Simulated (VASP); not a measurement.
# MoSeO in VASP: single point with HSE06

Aim: the single point of MoSeO with HSE06.

Everything below comes from runs of VASP 6.6.1. Logs are shortened: lines on timing, memory, paths and dates and some standing lists are left out, and cuts for length are marked.

**1. The cell of the first run**

The cell holds a slab with vacuum, 3 atoms: a = 3.012 Å, b = 3.012 Å, c = 30.155 Å, α = 90.00°, β = 90.00°, γ = 120.00°.

**2. Single point, HSE06 (strain -1.5%)**

Contents of POSCAR:

```
MoSeO
1.0
    3.0118524752      0.0000000000      0.0000000000
   -1.5059262376      2.6083407560      0.0000000000
    0.0000000000      0.0000000000     30.1549739584
Mo O Se
1 1 1
Direct
    0.3333333333      0.6666666667      0.3056667527
    0.6666666667      0.3333333333      0.3427409683
    0.6666666667      0.3333333333      0.2469669537
```

Contents of INCAR.step1:

```
PREC = Accurate
ENCUT = 520
EDIFF = 1E-5
ISMEAR = 0
SIGMA = 0.01
LREAL = F
LASPH = T
NELM = 100
ALGO = Normal
ISIF = 2
LWAVE = T
LCHARG = F
LDIPOL = T
IDIPOL = 3
DIPOL = 0.5 0.5 0.298
GGA = PE
NBANDS = 20
```

Contents of INCAR.step2:

```
PREC = Accurate
ENCUT = 520
EDIFF = 1E-6
ISMEAR = 0
SIGMA = 0.01
LREAL = F
LASPH = T
NELM = 100
ALGO = Normal
ISIF = 2
LWAVE = F
LCHARG = F
LDIPOL = T
IDIPOL = 3
DIPOL = 0.5 0.5 0.298
GGA = PE
LHFCALC = T
HFSCREEN = 0.2079
PRECFOCK = Normal
ISTART = 1
NBANDS = 20
```

Contents of KPOINTS:

```
Automatic mesh
0
Gamma
  6 6 1
```

Potentials or basis: VASP PAW PBE potentials, release 64 (Mo_sv, O, Se).

Launch:

```sh
$ cat potpaw_PBE.64/Mo_sv/POTCAR potpaw_PBE.64/O/POTCAR potpaw_PBE.64/Se/POTCAR > POTCAR
$ cp INCAR.step1 INCAR
$ mpirun -np 1 vasp_std > vasp.out
$ cp INCAR.step2 INCAR
$ mpirun -np 1 vasp_std > vasp.out
```

OUTCAR:

```text
PREC = Accurate
   ENCUT = 520
   EDIFF = 1E-6
   ISMEAR = 0
   LREAL = F
   LASPH = T
   NELM = 100
   ISIF = 2
   GGA = PE
   LHFCALC = T
   HFSCREEN = 0.2079
   PRECFOCK = Normal
   ISTART = 1

 ion  position               nearest neighbor table
   1  0.333  0.667  0.306-   2 2.07   2 2.07   2 2.07   3 2.48   3 2.48   3 2.48
   2  0.667  0.333  0.343-   1 2.07   1 2.07   1 2.07
   3  0.667  0.333  0.247-   1 2.48   1 2.48   1 2.48

  LATTYP: Found a hexagonal cell.
 ALAT       =     3.0118524752
 C/A-ratio  =    10.0121019229

  Lattice vectors:

 A1 = (   3.0118524752,   0.0000000000,   0.0000000000)
 A2 = (  -1.5059262376,   2.6083407560,   0.0000000000)
 A3 = (   0.0000000000,   0.0000000000,  30.1549739584)

Analysis of symmetry for initial positions (statically):
=====================================================================
 Subroutine PRICEL returns:
 Original cell was already a primitive cell.

 Routine SETGRP: Setting up the symmetry group for a
 hexagonal supercell.

 Subroutine GETGRP returns: Found  6 space group operations
 (whereof  6 operations were pure point group operations)
 out of a pool of 24 trial point group operations.

The static configuration has the point symmetry C_3v.

Analysis of symmetry for dynamics (positions and initial velocities):
=====================================================================
 Subroutine PRICEL returns:
 Original cell was already a primitive cell.

 Routine SETGRP: Setting up the symmetry group for a
 hexagonal supercell.

 Subroutine GETGRP returns: Found  6 space group operations
 (whereof  6 operations were pure point group operations)
 out of a pool of 24 trial point group operations.

The dynamic configuration has the point symmetry C_3v.

 Subroutine INISYM returns: Found  6 space group operations
 (whereof  6 operations are pure point group operations),
 and found     1 'primitive' translations

----------------------------------------------------------------------------------------

                                     Primitive cell

  volume of cell :     236.8956

  direct lattice vectors                    reciprocal lattice vectors
     3.011852475  0.000000000  0.000000000     0.332021574  0.191692745  0.000000000
    -1.505926238  2.608340756  0.000000000     0.000000000  0.383385490  0.000000000
     0.000000000  0.000000000 30.154973958     0.000000000  0.000000000  0.033162025

  length of vectors
     3.011852475  3.011852475 30.154973958     0.383385490  0.383385490  0.033162025

  position of ions in fractional coordinates (direct lattice)
     0.333333333  0.666666667  0.305666753
     0.666666667  0.333333333  0.342740968
     0.666666667  0.333333333  0.246966954

  ion indices of the primitive-cell ions
   primitive index   ion index
                 1           1
                 2           2
                 3           3

----------------------------------------------------------------------------------------

 KPOINTS: Automatic mesh

Automatic generation of k-mesh.
 Grid dimensions read from file:
 generate k-points for:    6    6    1

 Generating k-lattice:

  Cartesian coordinates                     Fractional coordinates (reciprocal lattice)
     0.055336929  0.031948791  0.000000000     0.166666667  0.000000000  0.000000000
     0.000000000  0.063897582  0.000000000     0.000000000  0.166666667  0.000000000
     0.000000000  0.000000000  0.033162025     0.000000000  0.000000000  1.000000000

  Length of vectors
     0.063897582  0.063897582  0.033162025

  Shift w.r.t. Gamma in fractional coordinates (k-lattice)
     0.000000000  0.000000000  0.000000000

 Subroutine IBZKPT returns following result:
 ===========================================

 Found      7 irreducible k-points:

 Following reciprocal coordinates:
            Coordinates               Weight
  0.000000  0.000000  0.000000      1.000000
  0.166667  0.000000  0.000000      6.000000
  0.333333  0.000000  0.000000      6.000000
  0.500000 -0.000000  0.000000      3.000000
  0.166667  0.166667  0.000000      6.000000
  0.333333  0.166667  0.000000     12.000000
  0.333333  0.333333  0.000000      2.000000
   k-points           NKPTS =      7   k-points in BZ     NKDIM =     36   number of bands    NBANDS=     20
   number of dos      NEDOS =    301   number of ions     NIONS =      3
   total plane-waves  NPLWV = 129024
   dimension x,y,z NGX =    24 NGY =   24 NGZ =  224
   dimension x,y,z NGXF=    48 NGYF=   48 NGZF=  448
   ions per type =               1   1   1
   NGX,Y,Z   is equivalent  to a cutoff of  13.25, 13.25, 12.35 a.u.
   NGXF,Y,Z  is equivalent  to a cutoff of  26.49, 26.49, 24.70 a.u.
 SYSTEM =  unknown system
   PREC   = accura    normal or accurate (medium, high low for compatibility)
   ISTART =      1    job   : 0-new  1-cont  2-samecut
   ICHARG =      0    charge: 1-file 2-atom 10-const
   ISPIN  =      1    spin polarized calculation?
   LNONCOLLINEAR =      F non collinear calculations
   LSORBIT =      F    spin-orbit coupling
   LASPH  =      T    aspherical Exc in radial PAW
   ENCUT  =  520.0 eV  38.22 Ry    6.18 a.u.   5.60  5.60 56.07*2*pi/ulx,y,z
   NELM   =    100;   NELMIN=  2; NELMDL=  0     # of ELM steps
   EDIFF  = 0.1E-05   stopping-criterion for ELM
   LREAL  =      F    real-space projection
   EDIFFG = 0.1E-04   stopping-criterion for IOM
   NSW    =      0    number of steps for IOM
   IBRION =     -1    ionic relax: 0-MD 1-quasi-New 2-CG
   NFREE  =      0    steps in history (QN), initial steepest desc. (CG)
   ISIF   =      2    stress and relaxation
   ISYM   =      3    0-nonsym 1-usesym 2-fastsym
   POTIM  = 0.5000    time-step for ionic-motion
   TEBEG  =    0.0;   TEEND  =   0.0 temperature during run
   PSTRESS=    0.0 pullay stress
   NELECT =      26.0000    total number of electrons
   NUPDOWN=      -1.0000    fix difference up-down
   EMIN   =  10.00;   EMAX   =-10.00  energy-range for DOS
   EFERMI =   0.00;   METHOD = LEGACY
   ISMEAR =     0;   SIGMA  =   0.01  broadening in eV -4-tet -1-fermi 0-gaus
   EFERMI_NEDOS =   21; number of points for ismear=-14 and -15
   IALGO  =     38    algorithm
   IMIX   =      1    mixing-type and parameters
     AMIX     =   0.40;   BMIX     =  1.00
     AMIX_MAG =   1.60;   BMIX_MAG =  1.00
  volume/ion in A,a.u.               =      78.97       532.88
  Fermi-wavevector in a.u.,A,eV,Ry     =   0.783815  1.481196  8.358958  0.614366
  Thomas-Fermi vector in A             =   1.887821
   LORBIT       =      0    0 simple, 1 ext, 2 COOP (PROOUT), +10 PAW based schemes
   GGA     = PE    functional components
   LHFCALC =     T    Hartree Fock is set to
   PRECFOCK=normal    Normal, Fast or Accurate (Low or Medium for compatibility)
   ENCUT4O =  -1.0   cutoff for four orbital integrals eV
   NKREDX  =     1    reduce k-point grid by
   NKREDY  =     1    reduce k-point grid by
   NKREDZ  =     1    reduce k-point grid by
   AEXX    =    0.2500 exact exchange contribution
   HFSCREEN=    0.2079 screening length (either q_TF or 0.3 A-1)
   HFSCREENC=   0.2079 screening length for correlation (either q_TF or 0.3 A-1)
   ENCUTFOCK=  -1.0 apply spherical cutoff to Coloumb kernel
   IVDW    =     0    specifies the selected vdW correction
   LEPSILON=     F    determine dielectric tensor
   LRPA    =     F    only Hartree local field effects (RPA)
 non-spin polarized calculation
 Gauss-broadening in eV      SIGMA  =   0.01
  energy-cutoff  :      520.00
  volume of cell :      236.90
 maximum number of plane-waves:      6449
 NGX is ok and might be reduce to    24
  NGX = 18; NGY = 18; NGZ =180

 number of electron      26.0000006 magnetization

 dipolmoment           0.000000      0.000000      0.106240 electrons x Angstroem

 Free energy of the ion-electron system (eV)
  ---------------------------------------------------
  ext. energy  EPLUGINS =         0.00000000
  ---------------------------------------------------
  free energy    TOTEN  =       -27.69463417 eV

  energy without entropy =      -27.69463417  energy(sigma->0) =      -27.69463417

 E-fermi :  -3.3069     XC(G=0):  -2.0973

 val. band max:       -3.4428585705   @ k =   0.0000   0.0000   0.0000
 cond. band min:      -1.8585508717   @ k =   0.3333   0.3333   0.0000
 fundamental gap:      1.5843076989
 Fermi energy:        -3.3068690959

 k-point     1 :       0.0000    0.0000    0.0000
  band No.  band energies     occupation
      1     -69.3055      2.00000
      2     -42.1058      2.00000
      3     -41.6061      2.00000
      4     -41.6061      2.00000
      5     -24.5043      2.00000
      6     -20.5109      2.00000
[... 12 lines left out ...]
     19       1.2663      0.00000
     20       2.0395      0.00000

 k-point     2 :       0.1667    0.0000    0.0000
  band No.  band energies     occupation
      1     -69.2836      2.00000
      2     -42.0651      2.00000
      3     -41.8059      2.00000
      4     -41.6486      2.00000
      5     -24.3592      2.00000
      6     -20.0898      2.00000
[... 12 lines left out ...]
     19       1.8919      0.00000
     20       2.7065      0.00000

 k-point     3 :       0.3333    0.0000    0.0000
  band No.  band energies     occupation
      1     -69.2394      2.00000
      2     -42.1948      2.00000
      3     -41.9770      2.00000
      4     -41.7324      2.00000
      5     -24.1499      2.00000
      6     -18.9285      2.00000
[... 12 lines left out ...]
     19       3.6876      0.00000
     20       4.4658      0.00000

 k-point     4 :       0.5000   -0.0000    0.0000
  band No.  band energies     occupation
      1     -69.2171      2.00000
      2     -42.3792      2.00000
      3     -41.9352      2.00000
      4     -41.7738      2.00000
      5     -24.0812      2.00000
      6     -18.0448      2.00000
[... 12 lines left out ...]
     19       4.9222      0.00000
     20       5.5928      0.00000

 k-point     5 :       0.1667    0.1667    0.0000
  band No.  band energies     occupation
      1     -69.2505      2.00000
      2     -42.0675      2.00000
      3     -41.9945      2.00000
      4     -41.7502      2.00000
      5     -24.1885      2.00000
      6     -19.2782      2.00000
[... 12 lines left out ...]
     19       3.1094      0.00000
     20       3.9230      0.00000

 k-point     6 :       0.3333    0.1667    0.0000
  band No.  band energies     occupation
      1     -69.2171      2.00000
      2     -42.2829      2.00000
      3     -41.9360      2.00000
      4     -41.8766      2.00000
      5     -24.0650      2.00000
      6     -18.0925      2.00000
[... 12 lines left out ...]
     19       5.2286      0.00000
     20       5.6553      0.00000

 k-point     7 :       0.3333    0.3333    0.0000
  band No.  band energies     occupation
      1     -69.2060      2.00000
      2     -42.1904      2.00000
      3     -42.0890      2.00000
      4     -41.9148      2.00000
      5     -24.0190      2.00000
      6     -17.5845      2.00000
[... 12 lines left out ...]
     19       6.3009      0.00000
     20       7.6608      0.00000

------------------------ aborting loop because EDIFF is reached ----------------------------------------

 vacuum level on the upper side and lower side of the slab       (xc-potential included)         1.202        -1.201

  FORCE on cell =-STRESS in cart. coord.  units (eV):
  Direction    XX          YY          ZZ          XY          YZ          ZX
  --------------------------------------------------------------------------------------
  -------------------------------------------------------------------------------------
  Total        0.4886802      0.4886802     -1.0761105      0.0000000      0.0000000      0.0000000
  in kB        3.3050521      3.3050521     -7.2779734      0.0000000      0.0000000      0.0000000
  external PRESSURE =      -0.2226230 kB  Pullay stress =       0.0000000 kB

 VOLUME and BASIS-vectors are now :
 -----------------------------------------------------------------------------
  energy-cutoff  :      520.00
  volume of cell :      236.90
      direct lattice vectors                 reciprocal lattice vectors
     3.011852475  0.000000000  0.000000000     0.332021574  0.191692745  0.000000000
    -1.505926238  2.608340756  0.000000000     0.000000000  0.383385490  0.000000000
     0.000000000  0.000000000 30.154973958     0.000000000  0.000000000  0.033162025

 POSITION                                       TOTAL-FORCE (eV/Angst)
 -----------------------------------------------------------------------------------
     -0.00000      1.73889      9.21737        -0.000000      0.000000     -0.047258
      1.50593      0.86945     10.33534         0.000000     -0.000000     -0.320612
      1.50593      0.86945      7.44728         0.000000      0.000000      0.367870
 -----------------------------------------------------------------------------------
    total drift:                               -0.000000      0.000000      0.001696

  FREE ENERGIE OF THE ION-ELECTRON SYSTEM (eV)
  ---------------------------------------------------
  free  energy   TOTEN  =       -27.6946341711 eV

  energy  without entropy=      -27.6946341711  energy(sigma->0) =      -27.69463417

 vacuum level on the upper side and lower side of the slab         3.624         1.175
```

Run time: 42 min. Hardware: 1 thread of Intel Xeon Platinum 8488C (Sapphire Rapids), shared host; peak memory 0.52 GiB.

Results:

```
Free energy            : -27.6946 eV
Largest force          : 0.368 eV/Å
Band gap on the k mesh : 1.58 eV (least direct gap 2.73 eV)
```

Forces on the atoms (eV/Å):
```
Mo   0.000  0.000 -0.047
O    0.000  0.000 -0.321
Se   0.000  0.000  0.368
```

Caveat: the cell differs from its parent crystal (strain -1.5%); the PAW data sets were made with another functional, which shifts forces and pressure a little.
